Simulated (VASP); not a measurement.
## BN: single point with HSE06

The system is BN.

```
CELL_PARAMETERS angstrom
0.00000 1.80483 1.80483
1.80483 0.00000 1.80483
1.80483 1.80483 0.00000
ATOMIC_POSITIONS crystal
B 0.00000 0.00000 0.00000
N 0.25000 0.25000 0.25000
```

```yaml
Program: VASP 6.6.1
Task: single point
Functional: HSE06
Potentials_or_basis: VASP PAW PBE potentials, release 64 (B, N)
Cutoff: 520 eV
k_mesh: 8 × 8 × 8
Occupations: gaussian, width 0.01 eV
Spin: no spin polarisation
Dipole_correction: no
Grid_for_exact_exchange_PRECFOCK: Normal
Further_INCAR_settings: ALGO = Normal; EDIFF = 1e-06; NBANDS = 11
Share_of_exact_exchange: 0.25
Screening_parameter: 0.2079 1/Å
```

```json
{
  "Pressure": "-3.9 GPa",
  "Band gap on the k mesh": "5.78 eV (least direct gap 10.57 eV)"
}
```

Levels at points of the mesh, in eV from the valence-band top:
| k point | band 1 | band 2 | band 3 | band 4 | band 5 | band 6 | band 7 | band 8 | band 9 |
| --- | --- | --- | --- | --- | --- | --- | --- | --- | --- |
| (0.00, 0.00, 0.00) | -22.16 | 0.00 | 0.00 | 0.00 | 10.57 | 10.57 | 10.57 | 12.20 | 26.82 |
| (0.50, 0.00, 0.00) | -17.61 | -11.67 | -2.11 | -2.11 | 11.90 | 12.54 | 12.54 | 17.42 | 25.63 |
| (0.50, 0.50, 0.00) | -16.12 | -9.80 | -5.34 | -5.34 | 5.78 | 10.76 | 20.53 | 20.53 | 23.32 |

It took 14 min on 1 thread of Intel Xeon 8481C (shared host), peak memory 0.23 GiB.

Caveat: the cell stands under tension; the PAW data sets were made with another functional, which shifts forces and pressure a little. A k mesh can miss the band edges.
